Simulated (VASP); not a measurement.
The system is Ti3Si.

```
Ti Si
1.0
     0.00000    3.14436    3.14436
     3.14436    0.00000    3.14436
     3.14436    3.14436    0.00000
Ti Si
3 1
Direct
  0.75000 0.75000 0.75000
  0.25000 0.25000 0.25000
  0.00000 0.00000 0.00000
  0.50000 0.50000 0.50000
```

| Property | Result |
| --- | --- |
| Program | VASP 6.6.1 |
| Task | relaxation of cell and atoms |
| Functional | BLYP |
| Dispersion | D3(BJ) |
| Potentials or basis | VASP PAW PBE potentials, release 64 (Ti_sv, Si) |
| Cutoff | 500 eV |
| k mesh | 6 × 6 × 6 |
| Occupations | fermi-dirac, width 0.1 eV |
| Spin | no spin polarisation |

At the start: pressure -11.0 GPa; volume 15.54 Å³/atom.

**Question.** Where does the relaxation end?

**Answer.** Over 3 steps the energy falls by 48.2 meV/atom and the volume is 14.25 Å³/atom (-8.3 %); space group Fm-3m (No. 225, to 0.1 Å) before and after.

The path:
```
step  energy change (eV)  largest force (eV/Å)  pressure (GPa)  volume (Å³)
   1              0.0000                0.0000          -11.03        62.18
   2             -0.0499                0.0000           12.33        53.03
   3             -0.1927                0.0000           -0.13        57.02
```

Final structure:
```yaml
crystal:
  lattice:
    - [0.00000, 3.05484, 3.05484]
    - [3.05484, 0.00000, 3.05484]
    - [3.05484, 3.05484, 0.00000]
  atoms:
    - { symbol: Ti, position: [0.75000, 0.75000, 0.75000] }
    - { symbol: Ti, position: [0.25000, 0.25000, 0.25000] }
    - { symbol: Ti, position: [0.00000, 0.00000, 0.00000] }
    - { symbol: Si, position: [0.50000, 0.50000, 0.50000] }
```

Caveat: the dispersion term is far too large for a dense solid, which distorts pressure and volume; the PAW data sets were made with another functional, which shifts forces and pressure a little.

Timing: the BLYP+D3(BJ) cell relaxation behind this (4 atoms in its input) took 3.1 min of wall time on one MPI rank of Intel Xeon 8481C. The command was `mpirun -np 1 vasp_std > vasp.out`. The host was shared, so the time is rough.
